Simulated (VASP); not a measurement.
Runs of VASP 6.6.1 on I. The structure is that of space group Pm-3m (No. 221), or close to it. The cells are those of the table. 

| cell | k mesh | gap on the mesh (eV) | pressure (GPa) |
| --- | --- | --- | --- |
| a = 2.654 Å, 1 atom | 13 × 13 × 13 | none | 106.1 |
| a = 2.654 Å, 1 atom | 20 × 20 × 20 | none | (a) |
| a = 2.524 Å, 1 atom | 13 × 13 × 13 | none | 172.9 |
| a = 2.788 Å, 1 atom | 13 × 13 × 13 | none | 64.0 |

Alike in all rows: task single point; level LDA; potentials or basis VASP PAW LDA potentials, release 64 (I); no spin polarisation; cutoff (eV) 500; smearing fermi-dirac 0.05 eV.

Question: Fill in the values left out.

Answer: (a) 104.7.

Caveats: the cell stands under pressure; spin-orbit coupling is left out, which moves the levels of the heavy elements; an odd number of electrons without spin polarisation forces a metal; a magnetic or distorted state may lie lower.

A k mesh can miss the band edges, and the runs leave out spin-orbit coupling on I.

A gap of «none» marks levels without a gap at the run's occupations.

Run times: 4 timed runs behind this (LDA single point) needed 8.4 to 25 s of wall time each, on one MPI rank of Intel Xeon (Emerald Rapids) or Intel Xeon 8481C. Launch command: `mpirun -np 1 vasp_std > vasp.out`. The hosts were shared, so the times are rough.
